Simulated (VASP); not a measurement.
# NaGeCl3 (Pm-3m) in VASP: notebook, part 2 of 2

VASP 6.6.1. The steps go on from the part before.

### 3 Single point, PBE

The input, INCAR:

```
SYSTEM = NaGeCl3
ALGO = Normal ; EDIFF = 1E-6
ENCUT = 500 ; GGA = PE
GGA_COMPAT = .False. ; ISIF = 2
ISMEAR = 0 ; LASPH = .True.
LCHARG = .False. ; LREAL = .False.
LWAVE = .False. ; NBANDS = 29
NELM = 120 ; PREC = Accurate
SIGMA = 0.01
```

The input, KPOINTS:

```
k-points
0
Gamma
  5 5 5
  0 0 0
```

The input, POSCAR:

```
NaGeCl3
1.0
    5.1908704685      0.0000000000      0.0000000000
    0.0000000000      5.1908704685      0.0000000000
    0.0000000000      0.0000000000      5.1908704685
Na Ge Cl
1 1 3
Direct
    0.0000000000      0.0000000000      0.0000000000
    0.5000000000      0.5000000000      0.5000000000
    0.5000000000      0.5000000000      0.0000000000
    0.5000000000      0.0000000000      0.5000000000
    0.0000000000      0.5000000000      0.5000000000
```

Potentials or basis: VASP PAW PBE potentials, release 64 (Na_pv, Ge_d, Cl).

Started as:

```console
cat potpaw_PBE.64/Na_pv/POTCAR potpaw_PBE.64/Ge_d/POTCAR potpaw_PBE.64/Cl/POTCAR > POTCAR
mpirun -np 1 vasp_std > vasp.out
```

OUTCAR:

```text
SYSTEM = NaGeCl3
   EDIFF = 1E-6
   ENCUT = 500
   GGA = PE
   ISIF = 2
   ISMEAR = 0
   LASPH = .True.
   LREAL = .False.
   NELM = 120
   PREC = Accurate

 ion  position               nearest neighbor table
   1  0.000  0.000  0.000-
   2  0.500  0.500  0.500-   3 2.60   4 2.60   5 2.60   3 2.60   4 2.60   5 2.60
   3  0.500  0.500  0.000-   2 2.60   2 2.60
   4  0.500  0.000  0.500-   2 2.60   2 2.60
   5  0.000  0.500  0.500-   2 2.60   2 2.60

  LATTYP: Found a simple cubic cell.
[... 505 lines left out ...]
  --------------------------------------------------------------------------------------
  -------------------------------------------------------------------------------------
  Total        0.3045395      0.3045395      0.3045395      0.0000000      0.0000000     -0.0000000
  in kB        3.4884594      3.4884594      3.4884594      0.0000000      0.0000000     -0.0000000
  external PRESSURE =       3.4884594 kB  Pullay stress =       0.0000000 kB

 VOLUME and BASIS-vectors are now :
 -----------------------------------------------------------------------------
  energy-cutoff  :      500.00
  volume of cell :      139.87
      direct lattice vectors                 reciprocal lattice vectors
     5.190870469  0.000000000  0.000000000     0.192645917  0.000000000  0.000000000
     0.000000000  5.190870469  0.000000000     0.000000000  0.192645917  0.000000000
     0.000000000  0.000000000  5.190870469     0.000000000  0.000000000  0.192645917

 POSITION                                       TOTAL-FORCE (eV/Angst)
 -----------------------------------------------------------------------------------
      0.00000      0.00000      0.00000         0.000000      0.000000      0.000000
      2.59544      2.59544      2.59544         0.000000      0.000000      0.000000
      2.59544      2.59544      0.00000         0.000000      0.000000      0.000000
      2.59544      0.00000      2.59544         0.000000      0.000000      0.000000
      0.00000      2.59544      2.59544         0.000000      0.000000      0.000000
 -----------------------------------------------------------------------------------
    total drift:                               -0.000000      0.000000     -0.000000

  FREE ENERGIE OF THE ION-ELECTRON SYSTEM (eV)
  ---------------------------------------------------
  free  energy   TOTEN  =       -16.7077575214 eV

  energy  without entropy=      -16.7077575214  energy(sigma->0) =      -16.70775752
```

OSZICAR:

```text
N       E                     dE             d eps       ncg     rms          rms(c)
DAV:   1     0.404769573825E+03    0.40477E+03   -0.19349E+04   730   0.201E+03
DAV:   2     0.414602905641E+02   -0.36331E+03   -0.34896E+03   670   0.583E+02
DAV:   3    -0.147167764663E+02   -0.56177E+02   -0.55678E+02   676   0.154E+02
DAV:   4    -0.173610624707E+02   -0.26443E+01   -0.26325E+01   731   0.410E+01
DAV:   5    -0.174366892845E+02   -0.75627E-01   -0.75615E-01   749   0.653E+00    0.678E+00
DAV:   6    -0.167728354589E+02    0.66385E+00   -0.11341E+00   785   0.623E+00    0.408E+00
DAV:   7    -0.167136739355E+02    0.59162E-01   -0.27977E-01   769   0.255E+00    0.202E+00
DAV:   8    -0.167086286987E+02    0.50452E-02   -0.40414E-02   672   0.177E+00    0.411E-01
DAV:   9    -0.167077418092E+02    0.88689E-03   -0.33726E-03   872   0.597E-01    0.146E-01
DAV:  10    -0.167077560718E+02   -0.14263E-04   -0.22462E-03   653   0.343E-01    0.260E-02
DAV:  11    -0.167077543815E+02    0.16903E-05   -0.13229E-04   763   0.135E-01    0.111E-02
DAV:  12    -0.167077562636E+02   -0.18821E-05   -0.16131E-05   747   0.385E-02    0.832E-03
DAV:  13    -0.167077575801E+02   -0.13165E-05   -0.33569E-06   697   0.197E-02    0.282E-03
DAV:  14    -0.167077575214E+02    0.58696E-07   -0.22078E-07   429   0.335E-03
   1 F= -.16707758E+02 E0= -.16707758E+02  d E =-.775885E-24
```

stdout:

```text
POSCAR found type information on POSCAR NaGeCl
 POSCAR found :  3 types and       5 ions
 scaLAPACK will be used
 LDA part: xc-table for (Slater+PW92), standard interpolation
 POSCAR, INCAR and KPOINTS ok, starting setup
 FFT: planning ... GRIDC
 FFT: planning ... GRID_SOFT
 FFT: planning ... GRID
 WAVECAR not read
 entering main loop
```

Run time: 30 s. Hardware: 1 thread of Intel Xeon 8481C, shared host; peak memory 0.25 GiB.

What came out:

```
Free energy            : -16.7078 eV
Pressure               : 0.3 GPa
Band gap on the k mesh : 2.16 eV (least direct gap 2.20 eV)
```

Caveat: an odd mesh through Γ misses points on the zone boundary, where band edges can lie.

### 4 Single point, PBE

The input, INCAR:

```
SYSTEM = NaGeCl3
PREC     = Accurate       ! precision mode
ENCUT    = 500            ! plane-wave cutoff, eV
EDIFF    = 1E-6           ! SCF threshold, eV
ISMEAR   = 0              ! smearing method
SIGMA    = 0.01           ! smearing width, eV
LREAL    = .False.        ! projectors in reciprocal space
LASPH    = .True.         ! aspherical terms in the spheres
NELM     = 120            ! most SCF steps
ALGO     = Normal         ! electronic algorithm
ISIF     = 2              ! what is computed and relaxed
LWAVE    = .False.        ! write WAVECAR
LCHARG   = .True.         ! write CHGCAR
GGA      = PE             ! functional
LELF     = .True.         ! ELF
LVHAR    = .True.       
NBANDS   = 29             ! bands
GGA_COMPAT= .False.
```

The input, KPOINTS:

```
regular mesh
0
Gamma
  4 4 4
  0 0 0
```

POSCAR is that of step 3.

Potentials or basis: VASP PAW PBE potentials, release 64 (Na_pv, Ge_d, Cl).

Started as:

```console
cat potpaw_PBE.64/Na_pv/POTCAR potpaw_PBE.64/Ge_d/POTCAR potpaw_PBE.64/Cl/POTCAR > POTCAR
mpirun -np 1 vasp_std > vasp.out
```

OUTCAR:

```text
SYSTEM = NaGeCl3
   PREC = Accurate
   ENCUT = 500
   EDIFF = 1E-6
   ISMEAR = 0
   LREAL = .False.
   LASPH = .True.
   NELM = 120
   ISIF = 2
   GGA = PE

 ion  position               nearest neighbor table
   1  0.000  0.000  0.000-
   2  0.500  0.500  0.500-   3 2.60   4 2.60   5 2.60   3 2.60   4 2.60   5 2.60
   3  0.500  0.500  0.000-   2 2.60   2 2.60
   4  0.500  0.000  0.500-   2 2.60   2 2.60
   5  0.000  0.500  0.500-   2 2.60   2 2.60

  LATTYP: Found a simple cubic cell.
[... 505 lines left out ...]
  --------------------------------------------------------------------------------------
  -------------------------------------------------------------------------------------
  Total        0.6507871      0.6507871      0.6507871     -0.0000000      0.0000000     -0.0000000
  in kB        7.4546793      7.4546793      7.4546793     -0.0000000      0.0000000     -0.0000000
  external PRESSURE =       7.4546793 kB  Pullay stress =       0.0000000 kB

 VOLUME and BASIS-vectors are now :
 -----------------------------------------------------------------------------
  energy-cutoff  :      500.00
  volume of cell :      139.87
      direct lattice vectors                 reciprocal lattice vectors
     5.190870469  0.000000000  0.000000000     0.192645917  0.000000000  0.000000000
     0.000000000  5.190870469  0.000000000     0.000000000  0.192645917  0.000000000
     0.000000000  0.000000000  5.190870469     0.000000000  0.000000000  0.192645917

 POSITION                                       TOTAL-FORCE (eV/Angst)
 -----------------------------------------------------------------------------------
      0.00000      0.00000      0.00000         0.000000      0.000000      0.000000
      2.59544      2.59544      2.59544         0.000000      0.000000      0.000000
      2.59544      2.59544      0.00000         0.000000      0.000000      0.000000
      2.59544      0.00000      2.59544         0.000000      0.000000      0.000000
      0.00000      2.59544      2.59544         0.000000      0.000000      0.000000
 -----------------------------------------------------------------------------------
    total drift:                               -0.000000      0.000000     -0.000000

  FREE ENERGIE OF THE ION-ELECTRON SYSTEM (eV)
  ---------------------------------------------------
  free  energy   TOTEN  =       -16.6289190707 eV

  energy  without entropy=      -16.6289190707  energy(sigma->0) =      -16.62891907
```

It took 72 s on 1 thread of Intel Xeon 8481C, shared host; peak memory 0.25 GiB.

Results:

| Quantity | Value |
| --- | --- |
| Free energy | -16.6289 eV |
| Pressure | 0.7 GPa |
| Band gap on the k mesh | 0.66 eV |

### 5 Summary

```csv
k mesh,smearing,gap on the mesh (eV),pressure (GPa)
4 × 4 × 4,methfessel-paxton 0.001 eV,0.66,0.7
5 × 5 × 5,gaussian 0.01 eV,2.16,0.3
4 × 4 × 4,gaussian 0.01 eV,0.66,0.7
```

Alike in all rows: task single point; level PBE; potentials or basis VASP PAW PBE potentials, release 64 (Na_pv, Ge_d, Cl); no spin polarisation; cell as given; cutoff (eV) 500.

Caveats: an odd mesh through Γ misses points on the zone boundary, where band edges can lie (at least some runs).

Absolute energies hang on the potentials; compare differences alone.
